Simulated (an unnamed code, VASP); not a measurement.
Two plane-wave programs on Nb5Si3

```xyz
16
Lattice="-0.0639 0.0930 5.0710 5.1555 -4.9469 2.3805 5.1037 4.8311 -2.5067" Properties=species:S:1:pos:R:3 pbc="T T T"
Si    6.8330    1.6063    2.5189
Si    3.2224    1.7805   -0.1481
Si    3.4660   -1.6177    2.3552
Si    7.0054   -1.5372    4.9352
Si    0.0423   -0.0300    1.1551
Si    0.0018    0.0856    3.7135
Nb    5.8600   -2.7619    2.2838
Nb    8.0379    0.5954   -0.2965
Nb    4.4001    2.8313    2.6079
Nb    2.1877   -0.6553    4.9583
Nb    5.8002    2.8289   -0.1952
Nb    8.1106   -0.8522    2.3522
Nb    4.3353   -2.7057    4.9609
Nb    2.2898    0.8148    2.4952
Nb    5.0220    0.0784    3.7602
Nb    5.0129    0.0977    1.1993
```

Alike in both runs: task single point; functional PBE; k mesh 4 × 3 × 3; no spin polarisation.

|  | VASP | unnamed code |
| --- | --- | --- |
| version | VASP 6.6.1 | unnamed code |
| potentials or method | VASP PAW PBE potentials, release 64 (Si, Nb_sv), cutoff 520 eV | PAW plane waves |
| occupations | fermi-dirac, width 0.1 eV | fermi-dirac |
| valence electrons in the cell | 154 | 154 |

|  | VASP | unnamed code | unnamed code less VASP |
| --- | --- | --- | --- |
| pressure (GPa) | 4.8 | 5.2 | +0.31 |
| rms of the force components (eV/Å) | 1.330 | 1.331 | +0.0014 |
